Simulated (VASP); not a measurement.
# SiC in VASP: further runs

SiC is run at these levels: PBE; tasks: single point.

Everything below comes from runs of VASP 6.6.1. Logs are shortened: lines on timing, memory, paths and dates and some standing lists are left out, and cuts for length are marked.

## (1) The cell of the first run

The cell holds a slab with vacuum, 2 atoms: a = 3.045 Å, b = 3.045 Å, c = 18.000 Å, α = 90.00°, β = 90.00°, γ = 120.00°.

## (2) Single point, PBE

The input, INCAR:

```
SYSTEM = SiC
  PREC = Accurate
  ENCUT = 520
  EDIFF = 1E-6
  ISMEAR = 0
  SIGMA = 0.1
  LREAL = .FALSE.
  LASPH = .TRUE.
  NELM = 120
  ALGO = Normal
  ISIF = 2
  LWAVE = .FALSE.
  LCHARG = .FALSE.
  LDIPOL = .TRUE.
  IDIPOL = 3
  DIPOL = 0.5 0.5 0.500
  GGA = PE
  NBANDS = 11
  GGA_COMPAT = .FALSE.
  NELMDL = -8
```

The input, KPOINTS:

```
regular mesh
0
G
  6 6 1
  0 0 0
```

The input, POSCAR:

```
SiC
1.0
    3.0445990000      0.0000000000      0.0000000000
   -1.5222990000      2.6367000000      0.0000000000
    0.0000000000      0.0000000000     18.0000000000
Si C
1 1
Direct
    0.3333333300      0.6666666700      0.5000000000
    0.6666666700      0.3333333300      0.5000000000
```

Potentials or basis: VASP PAW PBE potentials, release 64 (Si, C).

Launch:

```console
> cat potpaw_PBE.64/Si/POTCAR potpaw_PBE.64/C/POTCAR > POTCAR
> mpirun -np 1 vasp_std > vasp.out
```

OUTCAR:

```text
SYSTEM = SiC
   PREC = Accurate
   ENCUT = 520
   EDIFF = 1E-6
   ISMEAR = 0
   LREAL = .FALSE.
   LASPH = .TRUE.
   NELM = 120
   ISIF = 2
   GGA = PE
   NELMDL = -8

 ion  position               nearest neighbor table
   1  0.333  0.667  0.500-   2 1.76   2 1.76   2 1.76
   2  0.667  0.333  0.500-   1 1.76   1 1.76   1 1.76

  LATTYP: Found a hexagonal cell.
 ALAT       =     3.0445990000
 C/A-ratio  =     5.9121086225

  Lattice vectors:

 A1 = (   3.0445990000,   0.0000000000,   0.0000000000)
 A2 = (  -1.5222990000,   2.6367000000,   0.0000000000)
 A3 = (   0.0000000000,   0.0000000000,  18.0000000000)

Analysis of symmetry for initial positions (statically):
=====================================================================
 Subroutine PRICEL returns:
 Original cell was already a primitive cell.

 Routine SETGRP: Setting up the symmetry group for a
 hexagonal supercell.

 Subroutine GETGRP returns: Found 12 space group operations
 (whereof 12 operations were pure point group operations)
 out of a pool of 24 trial point group operations.

The static configuration has the point symmetry D_3h.

Analysis of symmetry for dynamics (positions and initial velocities):
=====================================================================
 Subroutine PRICEL returns:
 Original cell was already a primitive cell.

 Routine SETGRP: Setting up the symmetry group for a
 hexagonal supercell.

 Subroutine GETGRP returns: Found 12 space group operations
 (whereof 12 operations were pure point group operations)
 out of a pool of 24 trial point group operations.

The dynamic configuration has the point symmetry D_3h.

 Subroutine INISYM returns: Found 12 space group operations
 (whereof 12 operations are pure point group operations),
 and found     1 'primitive' translations

----------------------------------------------------------------------------------------

                                     Primitive cell

  volume of cell :     144.4985

  direct lattice vectors                    reciprocal lattice vectors
     3.044599000  0.000000000  0.000000000     0.328450479  0.189630916  0.000000000
    -1.522299000  2.636700000  0.000000000     0.000000000  0.379261956  0.000000000
     0.000000000  0.000000000 18.000000000     0.000000000  0.000000000  0.055555556

  length of vectors
     3.044599000  3.044598682 18.000000000     0.379261917  0.379261956  0.055555556

  position of ions in fractional coordinates (direct lattice)
     0.333333330  0.666666670  0.500000000
     0.666666670  0.333333330  0.500000000

  ion indices of the primitive-cell ions
   primitive index   ion index
                 1           1
                 2           2

----------------------------------------------------------------------------------------

 KPOINTS: regular mesh

Automatic generation of k-mesh.
 Grid dimensions read from file:
 generate k-points for:    6    6    1

 Generating k-lattice:

  Cartesian coordinates                     Fractional coordinates (reciprocal lattice)
     0.054741747  0.031605153  0.000000000     0.166666667  0.000000000  0.000000000
     0.000000000  0.063210326  0.000000000     0.000000000  0.166666667  0.000000000
     0.000000000  0.000000000  0.055555556     0.000000000  0.000000000  1.000000000

  Length of vectors
     0.063210319  0.063210326  0.055555556

  Shift w.r.t. Gamma in fractional coordinates (k-lattice)
     0.000000000  0.000000000  0.000000000

 Subroutine IBZKPT returns following result:
 ===========================================

 Found      7 irreducible k-points:

 Following reciprocal coordinates:
            Coordinates               Weight
  0.000000  0.000000  0.000000      1.000000
  0.166667 -0.000000  0.000000      6.000000
  0.333333 -0.000000  0.000000      6.000000
  0.500000 -0.000000  0.000000      3.000000
  0.166667  0.166667  0.000000      6.000000
  0.333333  0.166667  0.000000     12.000000
  0.333333  0.333333  0.000000      2.000000
   k-points           NKPTS =      7   k-points in BZ     NKDIM =      7   number of bands    NBANDS=     11
   number of dos      NEDOS =    301   number of ions     NIONS =      2
   total plane-waves  NPLWV =  80640
   dimension x,y,z NGX =    24 NGY =   24 NGZ =  140
   dimension x,y,z NGXF=    48 NGYF=   48 NGZF=  280
   ions per type =               1   1
   NGX,Y,Z   is equivalent  to a cutoff of  13.10, 13.10, 12.93 a.u.
   NGXF,Y,Z  is equivalent  to a cutoff of  26.21, 26.21, 25.86 a.u.
 SYSTEM =  SiC
   PREC   = accura    normal or accurate (medium, high low for compatibility)
   ISTART =      0    job   : 0-new  1-cont  2-samecut
   ICHARG =      2    charge: 1-file 2-atom 10-const
   ISPIN  =      1    spin polarized calculation?
   LNONCOLLINEAR =      F non collinear calculations
   LSORBIT =      F    spin-orbit coupling
   LASPH  =      T    aspherical Exc in radial PAW
   ENCUT  =  520.0 eV  38.22 Ry    6.18 a.u.   5.66  5.66 33.47*2*pi/ulx,y,z
   NELM   =    120;   NELMIN=  2; NELMDL= -8     # of ELM steps
   EDIFF  = 0.1E-05   stopping-criterion for ELM
   LREAL  =      F    real-space projection
   EDIFFG = 0.1E-04   stopping-criterion for IOM
   NSW    =      0    number of steps for IOM
   IBRION =     -1    ionic relax: 0-MD 1-quasi-New 2-CG
   NFREE  =      0    steps in history (QN), initial steepest desc. (CG)
   ISIF   =      2    stress and relaxation
   ISYM   =      2    0-nonsym 1-usesym 2-fastsym
   POTIM  = 0.5000    time-step for ionic-motion
   TEBEG  =    0.0;   TEEND  =   0.0 temperature during run
   PSTRESS=    0.0 pullay stress
   NELECT =       8.0000    total number of electrons
   NUPDOWN=      -1.0000    fix difference up-down
   EMIN   =  10.00;   EMAX   =-10.00  energy-range for DOS
   EFERMI =   0.00;   METHOD = LEGACY
   ISMEAR =     0;   SIGMA  =   0.10  broadening in eV -4-tet -1-fermi 0-gaus
   EFERMI_NEDOS =   21; number of points for ismear=-14 and -15
   IALGO  =     38    algorithm
   IMIX   =      4    mixing-type and parameters
     AMIX     =   0.40;   BMIX     =  1.00
     AMIX_MAG =   1.60;   BMIX_MAG =  1.00
  volume/ion in A,a.u.               =      72.25       487.56
  Fermi-wavevector in a.u.,A,eV,Ry     =   0.623951  1.179096  5.296948  0.389315
  Thomas-Fermi vector in A             =   1.684337
   LORBIT       =      0    0 simple, 1 ext, 2 COOP (PROOUT), +10 PAW based schemes
   GGA     = PE    functional components
   LHFCALC =     F    Hartree Fock is set to
   AEXX    =    0.0000 exact exchange contribution
   IVDW    =     0    specifies the selected vdW correction
   LEPSILON=     F    determine dielectric tensor
   LRPA    =     F    only Hartree local field effects (RPA)
 non-spin polarized calculation
 Gauss-broadening in eV      SIGMA  =   0.10
  energy-cutoff  :      520.00
  volume of cell :      144.50
 maximum number of plane-waves:      3907
 NGX is ok and might be reduce to    24
   NGX = 11   NGY = 11   NGZ = 67

 dipolmoment           0.000000      0.000000     -0.000000 electrons x Angstroem

 number of electron       7.9999999 magnetization

 dipolmoment           0.000000      0.000000      0.000000 electrons x Angstroem

 Free energy of the ion-electron system (eV)
  ---------------------------------------------------
  ext. energy  EPLUGINS =         0.00000000
  ---------------------------------------------------
  free energy    TOTEN  =       -14.01589869 eV

  energy without entropy =      -14.01589869  energy(sigma->0) =      -14.01589869

 E-fermi :  -2.6939     XC(G=0):  -2.4332

 val. band max:       -3.1374415930   @ k =   0.3333   0.3333   0.0000
 cond. band min:      -0.5002412083   @ k =   0.5000  -0.0000   0.0000
 fundamental gap:      2.6372003847
 Fermi energy:        -2.6939467571

 k-point     1 :       0.0000    0.0000    0.0000
  band No.  band energies     occupation
      1     -17.0154      2.00000
      2      -7.0418      2.00000
      3      -4.3928      2.00000
      4      -4.3928      2.00000
      5      -0.0121      0.00000
      6       1.5936      0.00000
      7       1.9652      0.00000
      8       3.0557      0.00000
      9       3.2853      0.00000
     10       4.7556      0.00000
     11       4.7746      0.00000

 k-point     2 :       0.1667   -0.0000    0.0000
  band No.  band energies     occupation
      1     -16.5451      2.00000
      2      -6.5492      2.00000
      3      -6.0973      2.00000
      4      -4.8734      2.00000
      5       0.6131      0.00000
      6       2.1122      0.00000
      7       2.5494      0.00000
      8       3.3011      0.00000
      9       3.6920      0.00000
     10       4.1667      0.00000
     11       5.0866      0.00000

 k-point     3 :       0.3333   -0.0000    0.0000
  band No.  band energies     occupation
      1     -15.2195      2.00000
      2      -9.1274      2.00000
      3      -5.6324      2.00000
      4      -5.1643      2.00000
      5       1.2763      0.00000
      6       1.4425      0.00000
      7       3.0567      0.00000
      8       4.1513      0.00000
      9       4.4378      0.00000
     10       5.7865      0.00000
     11       5.8155      0.00000

 k-point     4 :       0.5000   -0.0000    0.0000
  band No.  band energies     occupation
      1     -13.9283      2.00000
      2     -11.0904      2.00000
      3      -5.9478      2.00000
      4      -3.8543      2.00000
      5      -0.5002      0.00000
      6       0.9958      0.00000
      7       5.0386      0.00000
      8       6.1310      0.00000
      9       6.4803      0.00000
     10       7.1703      0.00000
     11       7.3401      0.00000

 k-point     5 :       0.1667    0.1667    0.0000
  band No.  band energies     occupation
      1     -15.6410      2.00000
      2      -7.9403      2.00000
      3      -6.1560      2.00000
      4      -5.6018      2.00000
      5       1.7126      0.00000
      6       2.2865      0.00000
      7       3.5567      0.00000
      8       3.7377      0.00000
      9       3.8953      0.00000
     10       4.9095      0.00000
     11       5.3063      0.00000

 k-point     6 :       0.3333    0.1667    0.0000
  band No.  band energies     occupation
      1     -14.1197      2.00000
      2     -10.2400      2.00000
      3      -7.2811      2.00000
      4      -4.0160      2.00000
      5       0.1710      0.00000
      6       2.7436      0.00000
      7       4.5488      0.00000
      8       5.2004      0.00000
      9       6.1453      0.00000
     10       6.2489      0.00000
     11       6.9216      0.00000

 k-point     7 :       0.3333    0.3333    0.0000
  band No.  band energies     occupation
      1     -13.3143      2.00000
      2     -10.3659      2.00000
      3      -8.9135      2.00000
      4      -3.1374      2.00000
      5      -0.4208      0.00000
      6       3.8320      0.00000
      7       4.3834      0.00000
      8       5.9171      0.00000
      9       7.5946      0.00000
     10       8.5242      0.00000
     11       8.6144      0.00000

------------------------ aborting loop because EDIFF is reached ----------------------------------------

 vacuum level on the upper side and lower side of the slab       (xc-potential included)        -0.147        -0.147

  FORCE on cell =-STRESS in cart. coord.  units (eV):
  Direction    XX          YY          ZZ          XY          YZ          ZX
  --------------------------------------------------------------------------------------
  -------------------------------------------------------------------------------------
  Total        2.1204741      2.1204740     -0.0063754      0.0000004      0.0000000      0.0000000
  in kB       23.5114946     23.5114932     -0.0706897      0.0000045      0.0000000      0.0000000
  external PRESSURE =      15.6507660 kB  Pullay stress =       0.0000000 kB

 VOLUME and BASIS-vectors are now :
 -----------------------------------------------------------------------------
  energy-cutoff  :      520.00
  volume of cell :      144.50
      direct lattice vectors                 reciprocal lattice vectors
     3.044599000  0.000000000  0.000000000     0.328450479  0.189630916  0.000000000
    -1.522299000  2.636700000  0.000000000     0.000000000  0.379261956  0.000000000
     0.000000000  0.000000000 18.000000000     0.000000000  0.000000000  0.055555556

 POSITION                                       TOTAL-FORCE (eV/Angst)
 -----------------------------------------------------------------------------------
      0.00000      1.75780      9.00000         0.000000      0.000000      0.000000
      1.52230      0.87890      9.00000        -0.000000     -0.000000      0.000000
 -----------------------------------------------------------------------------------
    total drift:                                0.000008      0.000005      0.000000

  FREE ENERGIE OF THE ION-ELECTRON SYSTEM (eV)
  ---------------------------------------------------
  free  energy   TOTEN  =       -14.0158986861 eV

  energy  without entropy=      -14.0158986861  energy(sigma->0) =      -14.01589869

 vacuum level on the upper side and lower side of the slab         1.772         1.772
```

Run time: 38 s. Hardware: 1 thread of Intel Xeon 8259CL, shared host; peak memory 0.26 GiB.

Results:

```yaml
Free_energy: -14.0159 eV
Band_gap_on_the_k_mesh: 2.64 eV (least direct gap 2.72 eV)
```

## (3) Single point, PBE

The input, INCAR:

```
PREC = Accurate
ENCUT = 520
EDIFF = 1E-6
ISMEAR = 0
SIGMA = 0.02
LREAL = F
LASPH = T
NELM = 120
ALGO = Normal
ISIF = 2
LWAVE = F
LCHARG = T
LDIPOL = T
IDIPOL = 3
DIPOL = 0.5 0.5 0.500
GGA = PE
LELF = T
LVHAR = T
LVACPOTAV = T
NBANDS = 11
GGA_COMPAT = F
NELMDL = -8
```

The input, KPOINTS:

```
Automatic mesh
0
Gamma
  12 12 1
```

POSCAR is that of step 2.

Potentials or basis: VASP PAW PBE potentials, release 64 (Si, C).

Launch:

```console
> cat potpaw_PBE.64/Si/POTCAR potpaw_PBE.64/C/POTCAR > POTCAR
> mpirun -np 1 vasp_std > vasp.out
```

Wall time 64 s (1 thread of Intel Xeon 8259CL, shared host); peak memory 0.27 GiB.

Results (log left out):

```
Free energy            : -14.0184 eV
Band gap on the k mesh : 2.64 eV (least direct gap 2.72 eV)
```

Levels at points of the mesh, in eV from the valence-band top:
```
           k point  band 2  band 3  band 4  band 5  band 6  band 7
(0.00, 0.00, 0.00)   -3.90   -1.26   -1.26    3.13    4.73    5.09
(0.50, 0.00, 0.00)   -7.95   -2.81   -0.72    2.64    4.13    8.18
```
